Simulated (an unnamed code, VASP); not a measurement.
## Ti5AlN6 in VASP and in the unnamed code

```xyz
12
Lattice="2.9805 0.0000 0.0000 0.0000 2.9805 0.0000 0.0000 0.0000 12.7342" Properties=species:S:1:pos:R:3 pbc="T T T"
Ti    1.4903    1.4903    2.1673
Ti    0.0000    0.0000    4.2238
Ti    1.4903    1.4903    6.3671
Ti    0.0000    0.0000    8.5104
Ti    1.4903    1.4903   10.5669
Al    0.0000    0.0000    0.0000
N     0.0000    0.0000    2.0357
N     1.4903    1.4903    4.2556
N     0.0000    0.0000    6.3671
N     1.4903    1.4903    8.4787
N     0.0000    0.0000   10.6986
N     1.4903    1.4903    0.0000
```

Alike in both runs: task single point; functional PBE; k mesh 8 × 8 × 2; occupations gaussian, width 0.2 eV; no spin polarisation.

|  | VASP | unnamed code |
| --- | --- | --- |
| version | VASP 6.6.1 | unnamed code |
| potentials or method | VASP PAW PBE potentials, release 64 (Ti_sv, Al, N) | scalar-relativistic, plane waves, PAW |
| plane-wave cutoff (eV) | 600 | 420 |
| valence electrons in the cell | 93 | 93 |

The unnamed code gave:

| Quantity | Value |
| --- | --- |
| gap on the k mesh at the Fermi level (eV) | none |
| pressure (GPa) | 0.1 |
| traceless stress, the component that is largest in VASP (GPa) | 0.61 |
| rms of the force components (eV/Å) | 0.020 |

Problem. Estimate VASP's values.

Solution. gap on the k mesh at the Fermi level (eV): none; pressure (GPa): 0.3; traceless stress, the component that is largest in VASP (GPa): 0.57; rms of the force components (eV/Å): 0.022.

Atom by atom the forces differ by 0.004 eV/Å (rms over components). A gap of «none» marks a metal or a gap that the smearing closes. With one functional, cell and mesh, what is left measures potentials, basis and numerics.

Cost of the runs:

|  | VASP | unnamed code |
| --- | --- | --- |
| wall time | not given | 4.8 s |
| run on | 1 core | 4 threads |
| processor | virtual AMD Turin | Intel Xeon Platinum 8259CL (Skylake/Cascade Lake) |
| launch command | `mpirun -np 1 vasp_std > vasp.out` | `dft run input.yaml --threads 4 --pin off --max-ram 8192MiB --backend cpu --events-out ev --progress --plain --runs-dir out` |

Each time is that of a single run on a shared host, so it is rough. A run may also have computed things that aren't shown. The unnamed code was a development build. These times show the scale of the cost.
